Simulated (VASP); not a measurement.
As2Se:

```
CELL_PARAMETERS angstrom
-3.52942 3.52942 2.65357
3.52942 -3.52942 2.65357
3.52942 3.52942 -2.65357
ATOMIC_POSITIONS crystal
As 0.87500 0.12500 0.75000
As 0.37500 0.12500 0.25000
As 0.87500 0.62500 0.75000
As 0.87500 0.12500 0.25000
Se 0.50000 0.50000 0.00000
Se 0.25000 0.75000 0.50000
```

```yaml
Program: VASP 6.6.1
Task: relaxation of cell and atoms
Functional: PBE
Dispersion: D4
Potentials_or_basis: VASP PAW PBE potentials, release 64 (As, Se)
Cutoff: 600 eV
k_mesh: 8 × 8 × 8
Occupations: gaussian, width 0.1 eV
Spin: no spin polarisation
```

At the start: pressure -3.0 GPa; volume 22.04 Å³/atom.

Task: Where does the relaxation end?

Result: Over 6 steps the energy falls by 9.0 meV/atom and the volume is 21.12 Å³/atom (-4.1 %); space group I4_1/amd (No. 141, to 0.1 Å) before and after.

The path:
| step | energy change (eV) | largest force (eV/Å) | pressure (GPa) | volume (Å³) |
| --- | --- | --- | --- | --- |
| 1 | 0.0000 | 0.0000 | -3.03 | 132.22 |
| 2 | -0.0396 | 0.0000 | 1.66 | 124.39 |
| 3 | -0.0527 | 0.0000 | -0.02 | 126.90 |
| 4 | -0.0527 | 0.0000 | -0.08 | 127.01 |
| 5 | -0.0537 | 0.0000 | -0.07 | 126.89 |
| 6 | -0.0542 | 0.0000 | -0.06 | 126.75 |

Final structure:
```yaml
crystal:
  lattice:
    - [-3.47388, 3.47388, 2.62570]
    - [3.47388, -3.47388, 2.62570]
    - [3.47388, 3.47388, -2.62570]
  atoms:
    - { symbol: As, position: [0.87500, 0.12500, 0.75000] }
    - { symbol: As, position: [0.37500, 0.12500, 0.25000] }
    - { symbol: As, position: [0.87500, 0.62500, 0.75000] }
    - { symbol: As, position: [0.87500, 0.12500, 0.25000] }
    - { symbol: Se, position: [0.50000, 0.50000, 0.00000] }
    - { symbol: Se, position: [0.25000, 0.75000, 0.50000] }
```

Run time: the PBE+D4 cell relaxation behind this (6 atoms in its input) took 5.6 min of wall time on one MPI rank of Intel Xeon 6975P-C (Granite Rapids). Command: `mpirun -np 1 vasp_std > vasp.out`. The host was shared, so the time is rough.
